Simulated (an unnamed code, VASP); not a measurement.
As: VASP beside the unnamed code

```
As
1.0
    -1.66011    1.66011    1.66011
     1.66011   -1.66011    1.66011
     1.66011    1.66011   -1.66011
As
1
Direct
  0.00000 0.00000 0.00000
```

Alike in both runs: task relaxation of cell and atoms; functional BLYP; k mesh 13 × 13 × 13; occupations fermi-dirac, width 0.1 eV; no spin polarisation.

```csv
,VASP,unnamed code
version,VASP 6.6.1,unnamed code
potentials or method,"VASP PAW PBE potentials, release 64 (As), cutoff 500 eV","plane waves (420 eV) with PAW, scalar-relativistic"
valence electrons in the cell,5,15
```

```tsv
	VASP	unnamed code	unnamed code less VASP
relaxed volume (Å³/atom)	21.14	21.08	-0.057
relaxed cell length with the largest relative difference (Å)	3.017	3.014	-0.0027
```

VASP's potentials were made for PBE, not for BLYP. VASP's potentials hold 5 valence electrons a cell and the unnamed code's 15, so a difference there can come from the potentials and not from the codes.

Noted on VASP's run: the volume moved by over 15 %.
